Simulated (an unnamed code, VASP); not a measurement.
**One calculation of SiHC, two programs**

```
Si H C
1.0
     3.12869    0.00000    0.00000
    -1.56434    2.70952    0.00000
     0.00000    0.00000    7.34995
Si H C
2 2 2
Cartesian
  0.0000 0.0000 0.3479
  0.0000 0.0000 4.0229
  1.5643 0.9032 6.0304
  0.0000 1.8063 2.3554
  1.5643 0.9032 7.1798
  0.0000 1.8063 3.5048
```

Change from the starting cell: species swapped into the NaSnN type (P6_3mc, No. 186).

Alike in both runs: functional PBE; k mesh 6 × 6 × 4; occupations gaussian, width 0.1 eV; no spin polarisation.

The unnamed code relaxed the structure, and its values are those at the end. VASP's run is a single point on that final structure, the one shown.

|  | VASP | unnamed code |
| --- | --- | --- |
| version | VASP 6.6.1 | unnamed code |
| potentials or method | VASP PAW PBE potentials, release 64 (Si, H, C), cutoff 600 eV | scalar-relativistic, plane waves, PAW |
| valence electrons in the cell | 18 | 18 |

VASP gave:

```
gap on the k mesh at the Fermi level (eV) : none
pressure (GPa)                            : 0.1
rms of the force components (eV/Å)        : 0.007
```

Problem. Which values does the unnamed code return?

Solution. gap on the k mesh at the Fermi level (eV): none; pressure (GPa): 0.2; rms of the force components (eV/Å): 0.008.

A gap of «none» marks a metal or a gap that the smearing closes. With one functional, cell and mesh, what is left measures potentials, basis and numerics.

The k mesh is coarse, so the values compare programs but aren't converged.

Run times:

- unnamed code: 27 s of wall time on 1 thread of an Intel Xeon at 2.7 GHz, started by `dft run input.yaml --threads 1 --pin off --max-ram 2560MiB --backend cpu --events-out ev --progress --plain --runs-dir out`.

Each time is that of a single run on a shared host, so it is rough. The unnamed code's time covers its whole relaxation, of 11 steps. The unnamed code was a development build. These times show the scale of the cost.
